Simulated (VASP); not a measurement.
Write the native input for VASP 6.6.1 that does the following.

- Task: single point
- Functional: PBEsol
- Potentials or basis: VASP PAW PBE potentials, release 64 (Al)
- Cutoff: 500 eV
- k mesh: 20 × 20 × 20
- Occupations: fermi-dirac, width 0.15 eV
- Spin: no spin polarisation
- Dipole correction: no
- Further INCAR settings: ALGO = Normal; EDIFF = 1e-06; NBANDS = 8

The structure of Al lies in POSCAR:

```
Al
1.0
    0.0000000000      2.1049392000      1.8620616000
    2.1049392000      0.0000000000      1.8620616000
    2.1049392000      2.1049392000      0.0000000000
Al
1
Direct
    0.0000000000      0.0000000000      0.0000000000
```

One way to write it, as run:

INCAR

```
ALGO = Normal ; EDIFF = 1E-6
ENCUT = 500 ; GGA = PS
GGA_COMPAT = F ; ISIF = 2
ISMEAR = -1 ; LASPH = T
LCHARG = F ; LREAL = F
LWAVE = F ; NBANDS = 8
NELM = 120 ; PREC = Accurate
SIGMA = 0.15
```

KPOINTS

```
k-points
0
Gamma
  20 20 20
```

Potentials or basis: VASP PAW PBE potentials, release 64 (Al).

Command:

```console
$ cat potpaw_PBE.64/Al/POTCAR > POTCAR
$ mpirun -np 1 vasp_std > vasp.out
```

Results of the run:

```json
{
  "Pressure": "-0.6 GPa",
  "Band gap on the k mesh": "zero (an odd number of electrons rules out a gap without spin polarisation)"
}
```

Caveat: the stress differs along the axes, from -3 to 3 GPa; the PAW data sets were made with another functional, which shifts forces and pressure a little.

It took 51 s on 1 thread of Intel(R) Xeon(R) Processor (Emerald Rapids), on a shared host, peak memory 0.17 GiB.
